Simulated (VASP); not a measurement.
A run of VASP 6.6.1:

Contents of INCAR:

```
SYSTEM = Sr5AlO2
PREC = Accurate ; ENCUT = 1340
EDIFF = 1E-7 ; ISMEAR = 0
SIGMA = 0.2 ; LREAL = .FALSE.
LASPH = .TRUE. ; NELM = 120
ALGO = Normal ; ISIF = 3
LWAVE = .FALSE. ; LCHARG = .FALSE.
GGA = PE ; IBRION = 2
NSW = 36 ; EDIFFG = -0.08
GGA_COMPAT = .FALSE. ; NELMIN = 4
```

KPOINTS

```
Automatic mesh
0
G
  5 5 1
  0 0 0
```

The input POSCAR:

```
Sr5AlO2
1.0
    3.4700000000      0.0000000000      0.0000000000
    0.0000000000      3.4700000000      0.0000000000
    0.0000000000      0.0000000000     14.7000000000
Sr Al O
5 1 2
Direct
    0.5000000000      0.5000000000      0.1667000000
    0.5000000000      0.5000000000      0.8333000000
    0.5000000000      0.5000000000      0.5000000000
    0.0000000000      0.0000000000      0.6667000000
    0.0000000000      0.0000000000      0.3333000000
    0.0000000000      0.0000000000      0.0000000000
    0.5000000000      0.5000000000      0.3333000000
    0.5000000000      0.5000000000      0.6667000000
```

Potentials or basis: VASP PAW PBE potentials, release 64 (Sr_sv, Al, O_h).

Run with:

```console
$ cat potpaw_PBE.64/Sr_sv/POTCAR potpaw_PBE.64/Al/POTCAR potpaw_PBE.64/O_h/POTCAR > POTCAR
$ mpirun -np 1 vasp_std > vasp.out
```

Hardware: 1 thread of Intel(R) Xeon(R) Platinum 8559C (Emerald Rapids) (shared host).

Question: How long does it take, and how much memory?

Answer: Wall time 39 min on 1 thread of Intel(R) Xeon(R) Platinum 8559C (Emerald Rapids) (shared host), peak memory 0.83 GiB. Counts: scf iterations 176, k points 6, ion steps 13.
